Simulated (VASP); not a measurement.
A run of VASP 6.6.1 is set up as follows.

POSCAR

```
AlFe
1.0
    2.8700000000      0.0000000000      0.0000000000
    0.0000000000      2.8700000000      0.0000000000
    0.0000000000      0.0000000000      2.8700000000
Fe Al
1 1
Direct
    0.0120700405      0.0120700405      0.0120700405
    0.5000000000      0.5000000000      0.5000000000
```

The input INCAR.step1:

```
  PREC = Accurate
  ENCUT = 520
  EDIFF = 1E-5
  ISMEAR = -1
  SIGMA = 0.1
  LREAL = False
  LASPH = True
  NELM = 80
  ALGO = Normal
  ISIF = 2
  LWAVE = True
  LCHARG = False
  NBANDS = 12
  GGA = PE
```

The input INCAR.step2:

```
  PREC = Accurate
  ENCUT = 520
  EDIFF = 1E-6
  ISMEAR = -1
  SIGMA = 0.1
  LREAL = False
  LASPH = True
  NELM = 80
  ALGO = Normal
  ISIF = 2
  LWAVE = False
  LCHARG = False
  GGA = PE
  LHFCALC = True
  HFSCREEN = 0.2079
  PRECFOCK = Normal
  NBANDS = 12
  ISTART = 1
```

File KPOINTS:

```
Automatic mesh
0
Gamma
  4 4 4
```

Potentials or basis: VASP PAW PBE potentials, release 64 (Fe, Al).

Launch:

```bash
$ cat potpaw_PBE.64/Fe/POTCAR potpaw_PBE.64/Al/POTCAR > POTCAR
$ cp INCAR.step1 INCAR
$ mpirun -np 1 vasp_std > vasp.out
$ cp INCAR.step2 INCAR
$ mpirun -np 1 vasp_std > vasp.out
```

Question: What does it give for the largest force?

Answer: 0.436 eV/Å.

Question: Predict the band gap on the k mesh.

Answer: Zero (an odd number of electrons rules out a gap without spin polarisation).

Question: What does it give for the pressure?

Answer: -9.9 GPa.

Forces in eV/Å, atoms in the order of the input:
```
Fe  -0.252 -0.252 -0.252
Al   0.252  0.252  0.252
```

Caveat: the k points lie up to 0.55 Å⁻¹ apart, too coarse for converged energies and pressures of a metal; the PAW data sets were made with another functional, which shifts forces and pressure a little; the run has no spin polarisation. Spin polarisation is off, so any magnetic state and its effect on volume and gap are missing.

Run time: the HSE06 single point behind this (2 atoms in its input) needed 2.3 min of wall time on one MPI rank of Intel Xeon 6975P-C (Granite Rapids). The host was shared, so the time is rough.
